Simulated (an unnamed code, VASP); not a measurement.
# MgSe: VASP beside the unnamed code

```xyz
2
Lattice="0.0000 2.7541 2.7541 2.7541 0.0000 2.7541 2.7541 2.7541 0.0000" Properties=species:S:1:pos:R:3 pbc="T T T"
Mg    0.0000    0.0000    0.0000
Se    2.7541    2.7541    2.7541
```

Alike in both runs: functional PBE; k mesh 13 × 13 × 13; occupations fermi-dirac, width 0.08 eV; no spin polarisation.

The unnamed code relaxed the structure, and its values are those at the end. VASP's run is a single point on that final structure, the one shown.

```csv
,VASP,unnamed code
version,VASP 6.6.1,unnamed code
potentials or method,"VASP PAW PBE potentials, release 64 (Mg, Se)","PAW with the unnamed code's default frozen-core files, scalar-relativistic"
plane-wave cutoff (eV),600,420
valence electrons in the cell,8,26
```

The unnamed code gave:

| Quantity | Value |
| --- | --- |
| pressure (GPa) | 0.0 |

Task: Which values does VASP return?

Result: Pressure (GPa): -0.1.

With one functional, cell and mesh, what is left measures potentials, basis and numerics. VASP's potentials hold 8 valence electrons a cell and the unnamed code's 26, so a difference there can come from the potentials and not from the codes.

Cost of the runs:

- unnamed code: 14 s of wall time on 1 thread of an Arm Neoverse V1, started by `dft run input.yaml --threads 1 --pin off --max-ram 3584MiB --backend cpu --events-out ev --progress --plain --runs-dir out`.

Each time is that of a single run on a host shared with other jobs, which can slow it. The unnamed code's time covers its whole relaxation, of 5 steps. The unnamed code was a development build.
